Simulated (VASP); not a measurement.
Input of a VASP 6.6.1 run:

Contents of INCAR:

```
  PREC = Accurate
  ENCUT = 520
  EDIFF = 1E-6
  ISMEAR = -1
  SIGMA = 0.1
  LREAL = F
  LASPH = T
  NELM = 100
  ALGO = Normal
  ISIF = 2
  LWAVE = F
  LCHARG = F
  GGA = PS
  NBANDS = 16
```

Contents of KPOINTS:

```
regular mesh
0
Gamma
  12 12 6
```

File POSCAR:

```
Co
1.0
    0.0000000000      1.7978500000      1.7978500000
    1.7978500000      0.0000000000      1.7978500000
    3.5957000000      3.5957000000      0.0000000000
Co
2
Direct
    0.0000000000      0.0000000000      0.0000000000
    0.0000000000      0.0000000000      0.5000000000
```

Potentials or basis: VASP PAW PBE potentials, release 64 (Co).

Run with:

```console
$ cat potpaw_PBE.64/Co/POTCAR > POTCAR
$ mpirun -np 1 vasp_std > vasp.out
```

(1) Predict the pressure.

(2) Estimate the band gap on the k mesh.

Answers

(1) -31.2 GPa.

(2) zero (band 9 reaches 9.27 eV, above the bottom of band 10 at 8.30 eV).

Caveat: the PAW data sets were made with another functional, which shifts forces and pressure a little; the run has no spin polarisation.

Timing: the PBEsol single point behind this (2 atoms in its input) took 35 s of wall time on one MPI rank of AMD EPYC 7R43 (Zen 3). The host was shared with other jobs, which can slow a run.
